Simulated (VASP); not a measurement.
Wanted: the native input for a VASP 6.6.1 run.

| Item | Value |
| --- | --- |
| Task | single point |
| Functional | r2SCAN |
| Potentials or basis | VASP PAW PBE potentials, release 64 (B, N) |
| Cutoff | 660 eV |
| k mesh | 12 × 12 × 6 |
| Occupations | gaussian, width 0.02 eV |
| Spin | no spin polarisation |
| Dipole correction | no |
| Further INCAR settings | ALGO = Normal; EDIFF = 1e-06; NBANDS = 16 |

The system is BN.

```
B N
1.0
     2.54335    0.00000    0.00000
    -1.27167    2.20260    0.00000
     0.00000    0.00000    4.20690
B N
2 2
Direct
  0.33333 0.66667 0.00119
  0.66667 0.33333 0.50119
  0.33333 0.66667 0.37581
  0.66667 0.33333 0.87581
```

The input as run:

POSCAR

```
BN
1.0
    2.5433459619      0.0000000000      0.0000000000
   -1.2716729810      2.2026022136      0.0000000000
    0.0000000000      0.0000000000      4.2069016537
B N
2 2
Direct
    0.3333333333      0.6666666667      0.0011949043
    0.6666666667      0.3333333333      0.5011949043
    0.3333333333      0.6666666667      0.3758050957
    0.6666666667      0.3333333333      0.8758050957
```

INCAR.step1

```
SYSTEM = BN
PREC = Accurate
ENCUT = 660
ISMEAR = 0
SIGMA = 0.02
LREAL = .False.
LASPH = .True.
NELM = 120
NBANDS = 16
GGA = PE
ALGO = Normal
EDIFF = 1E-5
LWAVE = .True.
LCHARG = .False.
GGA_COMPAT = .False.
```

INCAR.step2

```
SYSTEM = BN
PREC = Accurate
ENCUT = 660
EDIFF = 1E-6
ISMEAR = 0
SIGMA = 0.02
LREAL = .False.
LASPH = .True.
NELM = 120
ALGO = Normal
ISIF = 2
LWAVE = .False.
LCHARG = .False.
METAGGA = R2SCAN
LMIXTAU = .True.
NBANDS = 16
ISTART = 1
GGA_COMPAT = .False.
```

KPOINTS

```
Automatic mesh
0
Gamma
  12 12 6
  0 0 0
```

Potentials or basis: VASP PAW PBE potentials, release 64 (B, N).

Run with:

```sh
$ cat potpaw_PBE.64/B/POTCAR potpaw_PBE.64/N/POTCAR > POTCAR
$ cp INCAR.step1 INCAR
$ mpirun -np 1 vasp_std > vasp.out
$ cp INCAR.step2 INCAR
$ mpirun -np 1 vasp_std > vasp.out
```

It gave:

```
Pressure               : 1.5 GPa
Largest force          : 0.005 eV/Å
Band gap on the k mesh : 5.72 eV (least direct gap 8.99 eV)
```

Caveat: the PAW data sets were made with another functional, which shifts forces and pressure a little.

It took 2.1 min on 1 thread of Intel Xeon 8481C, on a shared host, peak memory 0.18 GiB.
